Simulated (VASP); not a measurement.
Wanted: the native input for a VASP 6.6.1 run.

```
Task                   : single point
Functional             : PBE
Dispersion             : D3(BJ)
Potentials or basis    : VASP PAW PBE potentials, release 64 (S, Pt)
Cutoff                 : 400 eV
k mesh                 : 9 × 9 × 1
Occupations            : gaussian, width 0.05 eV
Spin                   : no spin polarisation
Dipole correction      : yes
Further INCAR settings : ALGO = Normal; EDIFF = 1e-06; NBANDS = 31; NELMDL = -8
```

The structure of PtS2 lies in POSCAR:

```
PtS2
1.0
    3.5415277692      0.0000000000      0.0000000000
   -1.7707638846      3.0670530163      0.0000000000
    0.0000000000      0.0000000000     22.4670602589
S Pt
4 2
Direct
    0.6666666667      0.3333333333      0.2002932270
    0.3333333333      0.6666666667      0.3108341745
    0.6666666667      1.3333333333      0.4817510615
    1.0000000000      1.0000000000      0.5922920091
    0.0000000000      0.0000000000      0.2555637007
    1.3333333333      1.6666666667      0.5370215353
```

These files were run (other wordings do the same):

INCAR

```
SYSTEM = PtS2
  PREC = Accurate
  ENCUT = 400
  EDIFF = 1E-6
  ISMEAR = 0
  SIGMA = 0.05
  LREAL = .False.
  LASPH = .True.
  NELM = 120
  ALGO = Normal
  ISIF = 2
  LWAVE = .False.
  LCHARG = .True.
  LDIPOL = .True.
  IDIPOL = 3
  DIPOL = 0.5 0.5 0.396
  GGA = PE
  IVDW = 12
  LELF = .True.
  LVHAR = .True.
  LVACPOTAV = .True.
  NBANDS = 31
  GGA_COMPAT = .False.
  NELMDL = -8
```

KPOINTS

```
regular mesh
0
Gamma
  9 9 1
  0 0 0
```

Potentials or basis: VASP PAW PBE potentials, release 64 (S, Pt).

Run with:

```console
$ cat potpaw_PBE.64/S/POTCAR potpaw_PBE.64/Pt/POTCAR > POTCAR
$ mpirun -np 1 vasp_std > vasp.out
```

It gave:

| Item | Value |
| --- | --- |
| Largest force | 0.055 eV/Å |
| Band gap on the k mesh | 1.62 eV (least direct gap 1.71 eV) |
| Dispersion energy per atom | -0.305 eV |

Caveat: spin-orbit coupling is left out, which moves the levels of the heavy elements.

Wall time 2.3 min on 1 thread of Intel Xeon 8259CL, on a shared host, peak memory 0.3 GiB.
